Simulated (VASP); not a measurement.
Write the native input for VASP 6.6.1 that does the following.

```
Task                   : single point
Functional             : PBEsol
Potentials or basis    : VASP PAW PBE potentials, release 64 (V_sv)
Cutoff                 : 500 eV
k mesh                 : 14 × 14 × 14
Occupations            : fermi-dirac, width 0.08 eV
Spin                   : no spin polarisation
Dipole correction      : no
Further INCAR settings : ALGO = Normal; EDIFF = 1e-06; NBANDS = 20
```

The structure of V lies in POSCAR:

```
V
1.0
    0.0000000000      2.3578187352      2.3578187352
    2.3578187352      0.0000000000      2.3578187352
    2.3578187352      2.3578187352      0.0000000000
V
2
Direct
   -0.1250000000     -0.1250000000     -0.1250000000
    0.1250000000      0.1250000000      0.1250000000
```

This isn't the form of V at room conditions, which is bcc.

One way to write it, as run:

INCAR

```
PREC = Accurate
ENCUT = 500
EDIFF = 1E-6
ISMEAR = -1
SIGMA = 0.08
LREAL = F
LASPH = T
NELM = 120
ALGO = Normal
ISIF = 2
LWAVE = F
LCHARG = F
GGA = PS
NBANDS = 20
GGA_COMPAT = F
```

KPOINTS

```
regular mesh
0
Gamma
  14 14 14
```

Potentials or basis: VASP PAW PBE potentials, release 64 (V_sv).

Run with:

```console
$ cat potpaw_PBE.64/V_sv/POTCAR > POTCAR
$ mpirun -np 1 vasp_std > vasp.out
```

It gave:

The pressure is 39.8 GPa and the band gap on the k mesh is zero (bands 13 and 14 overlap by 2.41 eV).

Caveat: atoms lie so close that the PAW spheres overlap strongly, which falsifies energies and pressures; the cell stands under pressure; the PAW data sets were made with another functional, which shifts forces and pressure a little.

Run time: 34 s on 1 thread of Intel Xeon 8481C, on a shared host, peak memory 0.16 GiB.
